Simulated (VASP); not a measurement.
SnSe2:

```
Sn Se
1.0
     3.84056    0.00000    0.00000
    -1.92028    3.32602    0.00000
     0.00000    0.00000    6.39414
Sn Se
1 2
Direct
  0.00000 0.00000 0.00000
  0.66667 0.33333 0.75877
  0.33333 0.66667 0.24123
```

This cell differs from its parent crystal: strain along c alone, the other axes held: -2.0 %.

- Program: VASP 6.6.1
- Task: relaxation of the atoms
- Functional: r2SCAN
- Potentials or basis: VASP PAW PBE potentials, release 64 (Sn_d, Se)
- Cutoff: 520 eV
- k mesh: 12 × 12 × 4
- Occupations: gaussian, width 0.02 eV
- Spin: no spin polarisation

At the start: pressure 1.3 GPa; volume 27.23 Å³/atom.

Task: Where does the relaxation end?

Result: Over 4 steps the energy falls by 3.3 meV/atom at a fixed cell; space group P-3m1 (No. 164, to 0.1 Å) before and after.

Step by step:
| step | energy change (eV) | largest force (eV/Å) | pressure (GPa) |
| --- | --- | --- | --- |
| 1 | 0.0000 | 0.3234 | 1.34 |
| 2 | -0.0075 | 0.1604 | 0.76 |
| 3 | -0.0098 | 0.0255 | 0.12 |
| 4 | -0.0099 | 0.0022 | 0.22 |

Final structure:
```cif
data_structure
_symmetry_space_group_name_H-M 'P 1'
_symmetry_Int_Tables_number 1
_cell_length_a 3.8406
_cell_length_b 3.8406
_cell_length_c 6.3941
_cell_angle_alpha 90.000
_cell_angle_beta 90.000
_cell_angle_gamma 120.000
_cell_volume 81.68
loop_
_atom_site_label
_atom_site_type_symbol
_atom_site_fract_x
_atom_site_fract_y
_atom_site_fract_z
_atom_site_occupancy
Sn1 Sn 0.00000 0.00000 0.00000 1
Se1 Se 0.66667 0.33333 0.75390 1
Se2 Se 0.33333 0.66667 0.24610 1
```

Caveat: the cell differs from its parent crystal (strain along c alone, the other axes held: -2.0 %); the PAW data sets were made with another functional, which shifts forces and pressure a little.

The r2SCAN relaxation behind this (3 atoms in its input) took 3.8 min on 4 MPI ranks of Intel Xeon Platinum 8375C (Ice Lake). The command was `mpirun -np 4 vasp_std > vasp.out`. The host was shared, so the time is rough.
